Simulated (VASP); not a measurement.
Input of a VASP 6.6.1 run:

File POSCAR:

```
Li2S
1.0
    0.0000000000      2.8540000000      2.8540000000
    2.8540000000      0.0000000000      2.8540000000
    2.8540000000      2.8540000000      0.0000000000
Li S
2 1
Direct
    0.2550573780      0.2550573780      0.2550573780
    0.7550573780      0.7550573780      0.7550573780
    0.0000000000      0.0000000000      0.0000000000
```

Contents of INCAR.step1:

```
SYSTEM = Li2S
PREC     = Accurate       ! precision mode
ENCUT    = 830            ! plane-wave cutoff, eV
ISMEAR   = 0              ! smearing method
SIGMA    = 0.05           ! smearing width, eV
LREAL    = .False.        ! projectors in reciprocal space
LASPH    = .True.         ! aspherical terms in the spheres
NELM     = 120            ! most SCF steps
NBANDS   = 13             ! bands
GGA      = PE             ! functional
ALGO     = Normal         ! electronic algorithm
EDIFF    = 1E-5           ! SCF threshold, eV
LWAVE    = .True.         ! write WAVECAR
LCHARG   = .False.        ! write CHGCAR
GGA_COMPAT= .False.
```

The input INCAR.step2:

```
SYSTEM = Li2S
PREC     = Accurate       ! precision mode
ENCUT    = 830            ! plane-wave cutoff, eV
EDIFF    = 1E-6           ! SCF threshold, eV
ISMEAR   = 0              ! smearing method
SIGMA    = 0.05           ! smearing width, eV
LREAL    = .False.        ! projectors in reciprocal space
LASPH    = .True.         ! aspherical terms in the spheres
NELM     = 120            ! most SCF steps
ALGO     = Normal         ! electronic algorithm
ISIF     = 2              ! what is computed and relaxed
LWAVE    = .False.        ! write WAVECAR
LCHARG   = .True.         ! write CHGCAR
METAGGA  = R2SCAN         ! meta-GGA
LMIXTAU  = .True.       
LELF     = .True.         ! ELF
LVHAR    = .True.       
NBANDS   = 13             ! bands
ISTART   = 1            
GGA_COMPAT= .False.
```

File KPOINTS:

```
regular mesh
0
Gamma
  8 8 8
  0 0 0
```

Potentials or basis: VASP PAW PBE potentials, release 64 (Li_sv, S).

Launch:

```console
$ cat potpaw_PBE.64/Li_sv/POTCAR potpaw_PBE.64/S/POTCAR > POTCAR
$ cp INCAR.step1 INCAR
$ mpirun -np 1 vasp_std > vasp.out
$ cp INCAR.step2 INCAR
$ mpirun -np 1 vasp_std > vasp.out
```

Problem. What does it give for the band gap on the k mesh?

Solution. 3.86 eV (least direct gap 5.00 eV).

Problem. Estimate the pressure.

Solution. -0.5 GPa.

Problem. Predict the largest force.

Solution. 0.196 eV/Å.

Forces on the atoms (eV/Å):
```
Li  -0.049 -0.049 -0.049
Li  -0.064 -0.064 -0.064
S    0.113  0.113  0.113
```

Caveat: the cell differs from its parent crystal (all Li atoms moved -0.050 Å, as atom 1 towards its neighbour atom 3 (S) at 2.472 Å); the PAW data sets were made with another functional, which shifts forces and pressure a little. A k mesh can miss the band edges.

The r2SCAN single point behind this (3 atoms in its input) needed 2.2 min of wall time on one MPI rank of Intel Xeon 6975P-C (Granite Rapids). The host was shared with other jobs.
